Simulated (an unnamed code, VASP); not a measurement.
# Two plane-wave programs on NaAl2O3

File INCAR:

```
SYSTEM = NaAl2O3
ALGO = Normal
EDIFF = 1E-6
ENCUT = 600
GGA = PE
GGA_COMPAT = .False.
ISIF = 2
ISMEAR = 0
LASPH = .True.
LCHARG = .False.
LREAL = .False.
LWAVE = .False.
NBANDS = 43
NELM = 120
PREC = Accurate
SIGMA = 0.2
```

File KPOINTS:

```
k-points
0
Gamma
  6 4 4
  0 0 0
```

The input POSCAR:

```
NaAl2O3
1.0
    3.4862737099      0.0000000000      0.0000000000
    0.0000000000      6.9725474198      0.0000000000
    0.0000000000      0.0000000000      7.6968721416
Na Al O
2 4 6
Direct
    0.5000000000      0.2500000000      0.5269810594
    0.5000000000      0.7500000000      0.5269810594
    0.5000000000      0.2500000000      0.0393079377
    0.5000000000      0.7500000000      0.0393079377
    0.0000000000      0.0000000000      0.8321833966
    0.0000000000      0.5000000000      0.8321833966
    1.0000000000      0.0000000000      0.6130763889
    1.0000000000      0.5000000000      0.6130763889
    0.0000000000      0.2500000000      0.9421365138
    0.0000000000      0.7500000000      0.9421365138
    0.5000000000      0.0000000000      0.9421365138
    0.5000000000      0.5000000000      0.9421365138
```

Input for the unnamed code:

```yaml
crystal:
  lattice:
    - [3.4862737099, 0.0, 0.0]
    - [0.0, 6.9725474198, 0.0]
    - [0.0, 0.0, 7.6968721416]
  atoms:
    - { symbol: Na, position: [0.5, 0.25, 0.5269810594] }
    - { symbol: Na, position: [0.5, 0.75, 0.5269810594] }
    - { symbol: Al, position: [0.5, 0.25, 0.0393079377] }
    - { symbol: Al, position: [0.5, 0.75, 0.0393079377] }
    - { symbol: Al, position: [0.0, 0.0, 0.8321833966] }
    - { symbol: Al, position: [0.0, 0.5, 0.8321833966] }
    - { symbol: O, position: [1.0, 0.0, 0.6130763889] }
    - { symbol: O, position: [1.0, 0.5, 0.6130763889] }
    - { symbol: O, position: [0.0, 0.25, 0.9421365138] }
    - { symbol: O, position: [0.0, 0.75, 0.9421365138] }
    - { symbol: O, position: [0.5, 0.0, 0.9421365138] }
    - { symbol: O, position: [0.5, 0.5, 0.9421365138] }
basis:
  ecutwfc: 420
kpoints:
  mp_grid: { grid: [6, 4, 4] }
hamiltonian:
  xc: pbe
scf:
  occupations: { method: gaussian, width: 0.2 }
  lower_state_search: "off"
output:
  forces: true
  stress: true
  eigenvalues: true
```

Alike in both runs: task single point; functional PBE; k mesh 6 × 4 × 4; occupations gaussian, width 0.2 eV; no spin polarisation.

|  | VASP | unnamed code |
| --- | --- | --- |
| version | VASP 6.6.1 | unnamed code |
| potentials or method | VASP PAW PBE potentials, release 64 (Na_pv, Al, O) | scalar-relativistic, plane waves, PAW |
| plane-wave cutoff (eV) | 600 | 420 |
| valence electrons in the cell | 62 | 66 |

```csv
,VASP,unnamed code,unnamed code less VASP
gap on the k mesh at the Fermi level (eV),none,none,-
pressure (GPa),-0.1,0.0,+0.14
"traceless stress, the component that is largest in VASP (GPa)",-0.10,-0.04,+0.060
rms of the force components (eV/Å),0.025,0.004,-0.0207
```

Atom by atom the forces differ by 0.023 eV/Å (rms over components). A gap of «none» marks a metal or a gap that the smearing closes. VASP's potentials hold 62 valence electrons a cell and the unnamed code's 66, so a difference there can come from the potentials and not from the codes.

Cost of the runs:

|  | unnamed code | VASP |
| --- | --- | --- |
| wall time | 49 s | not given |
| run on | 1 thread | 1 core |
| processor | Arm Neoverse N1 | virtual AMD Turin |
| launch command | `dft run input.yaml --threads 1 --pin off --max-ram 2560MiB --backend cpu --events-out ev --progress --plain --runs-dir out` | `mpirun -np 1 vasp_std > vasp.out` |

Each run was timed once on a shared host, so it is rough. A run may also have computed things that aren't shown. The unnamed code was a development build. These times show the scale of the cost.
